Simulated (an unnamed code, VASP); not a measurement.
This is a calculation of Si for the unnamed code.

Contents of input:

```
crystal:
  lattice:
    - [-0.38151126, 1.90029787, 1.97204257]
    - [1.69609995, 0.02693978, 1.56359153]
    - [1.96855757, 1.76430445, -0.24551784]
  atoms:
    - { symbol: Si, position: [0.0, 0.0, 0.0] }
hamiltonian:
  xc: { exchange: pbe, correlation: pbe, exx: { coeff: 0.25, omega: 0.4 } }
  pseudopotentials: { kind: paw }
kpoints:
  mp_grid: { grid: [5, 7, 6] }
scf:
  occupations: { method: fermi_dirac, width: 0.05 }
output:
  forces: true
  stress: true
  eigenvalues: true
```

Q: Translate it to VASP 6.6.1. Potentials there: VASP PAW PBE potentials, release 64 (Si).

A: As run (the cutoff follows the program's own potentials):

The input POSCAR:

```
Si
1.0
   -0.3815112600      1.9002978700      1.9720425700
    1.6960999500      0.0269397800      1.5635915300
    1.9685575700      1.7643044500     -0.2455178400
Si
1
Direct
    0.0000000000      0.0000000000      0.0000000000
```

Contents of INCAR.step1:

```
PREC = Accurate ; ENCUT = 400
EDIFF = 1E-5 ; ISMEAR = -1
SIGMA = 0.05 ; LREAL = False
LASPH = True ; NELM = 120
ALGO = Normal ; ISIF = 2
LWAVE = True ; LCHARG = False
NBANDS = 8 ; GGA = PE
GGA_COMPAT = False
```

File INCAR.step2:

```
PREC = Accurate ; ENCUT = 400
EDIFF = 1E-6 ; ISMEAR = -1
SIGMA = 0.05 ; LREAL = False
LASPH = True ; NELM = 120
ALGO = Normal ; ISIF = 2
LWAVE = False ; LCHARG = False
GGA = PE ; LHFCALC = True
AEXX = 0.25 ; HFSCREEN = 0.4
PRECFOCK = Normal ; NBANDS = 8
ISTART = 1 ; GGA_COMPAT = False
```

KPOINTS

```
regular mesh
0
Gamma
  5 7 6
```

Potentials or basis: VASP PAW PBE potentials, release 64 (Si).

Command:

```console
$ cat potpaw_PBE.64/Si/POTCAR > POTCAR
$ cp INCAR.step1 INCAR
$ mpirun -np 1 vasp_std > vasp.out
$ cp INCAR.step2 INCAR
$ mpirun -np 1 vasp_std > vasp.out
```

Both were run:

|  | VASP | unnamed code | unnamed code less VASP |
| --- | --- | --- | --- |
| gap on the k mesh at the Fermi level (eV) | none | none | - |
| pressure (GPa) | 12.4 | 12.8 | +0.35 |
| traceless stress, the component that is largest in VASP (GPa) | 11.47 | 11.75 | +0.274 |

VASP's potentials were made for PBE, not for PBE-based screened hybrid. A gap of «none» marks a metal or a gap that the smearing closes.

The k mesh is coarse, so the values compare programs but aren't converged.

Time and hardware:

- unnamed code: 158 s of wall time on 1 NVIDIA H100 GPU, with 2 threads of an AMD EPYC 7R13 (Zen 3).

Each run was timed once on a shared host, so it is rough. A time includes anything else that the run computed. The unnamed code was a development build.
